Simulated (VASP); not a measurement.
# Rh: single point with PBE

The system is Rh.

```
CELL_PARAMETERS angstrom
-1.53491 1.53491 1.53491
1.53491 -1.53491 1.53491
1.53491 1.53491 -1.53491
ATOMIC_POSITIONS crystal
Rh 0.00000 0.00000 0.00000
```

This isn't the form of Rh at room conditions, which is fcc.

| Quantity | Value |
| --- | --- |
| Program | VASP 6.6.1 |
| Task | single point |
| Functional | PBE |
| Potentials or basis | VASP PAW PBE potentials, release 64 (Rh_pv) |
| Cutoff | 500 eV |
| k mesh | 20 × 20 × 20 |
| Occupations | gaussian, width 0.1 eV |
| Spin | no spin polarisation |

```
Pressure               : 0.1 GPa
Band gap on the k mesh : zero (an odd number of electrons rules out a gap without spin polarisation)
```

Levels at points of the mesh, in eV from the Fermi level:
```tsv
k point	band 5	band 6	band 7	band 8	band 9	band 10
(0.00, 0.00, 0.00)	-2.74	-2.74	-2.74	-0.41	-0.41	18.44
(0.50, 0.00, 0.00)	-4.18	-0.47	-0.09	1.36	1.53	9.02
(0.50, 0.50, 0.50)	-5.51	1.05	1.05	1.05	9.34	9.34
```

Wall time 27 s on 1 thread of Intel Xeon 8481C (shared host), peak memory 0.16 GiB.
